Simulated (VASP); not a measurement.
# Cu: single point with PBE

Crystal: Cu.

```
Cu
1.0
     3.63000    0.00000    0.00000
     0.00000    3.63000    0.00000
     0.00000    0.00000    3.63000
Cu
4
Direct
  0.00000 0.00000 0.00000
  0.00000 0.50000 0.50000
  0.50000 0.00000 0.50000
  0.50000 0.50000 0.00000
```

```
Program                : VASP 6.6.1
Task                   : single point
Functional             : PBE
Potentials or basis    : VASP PAW PBE potentials, release 64 (Cu)
Cutoff                 : 600 eV
k mesh                 : 6 × 6 × 6
Occupations            : fermi-dirac, width 0.1 eV
Spin                   : collinear spin, zero start
Starting moments       : [0.0, 0.0, 0.0, 0.0] μB
Dipole correction      : no
Further INCAR settings : ALGO = Normal; EDIFF = 1e-06; NBANDS = 34
```

```yaml
Pressure: 0.9 GPa
Band_gap_on_the_k_mesh: zero (filled and empty bands overlap)
Net_moment: 0.00 μB per cell
Valence_electrons_inside_the_program's_atomic_spheres: Cu 9.99
```

Levels at points of the mesh, in eV from the Fermi level:
Spin up:
```tsv
k point	band 19	band 20	band 21	band 22	band 23	band 24	band 25	band 26
(0.00, 0.00, 0.00)	-1.49	-1.49	-1.49	1.50	1.50	1.50	7.02	7.02
(0.50, 0.00, 0.00)	-1.92	-1.92	-1.49	-1.49	6.15	6.15	6.15	6.15
(0.50, 0.50, 0.00)	-2.19	-2.19	-0.32	-0.32	-0.32	-0.32	9.63	9.63
(0.50, 0.50, 0.50)	-1.63	-1.63	-0.97	-0.97	-0.97	-0.97	3.69	3.69
```
Spin down:
```
           k point  band 19  band 20  band 21  band 22  band 23  band 24  band 25  band 26
(0.00, 0.00, 0.00)    -1.49    -1.49    -1.49     1.50     1.50     1.50     7.02     7.02
(0.50, 0.00, 0.00)    -1.92    -1.92    -1.49    -1.49     6.15     6.15     6.15     6.15
(0.50, 0.50, 0.00)    -2.19    -2.19    -0.32    -0.32    -0.32    -0.32     9.63     9.63
(0.50, 0.50, 0.50)    -1.63    -1.63    -0.97    -0.97    -0.97    -0.97     3.69     3.69
```

Wall time 2.3 min on 1 thread of Intel Xeon 8481C (shared host), peak memory 0.21 GiB.
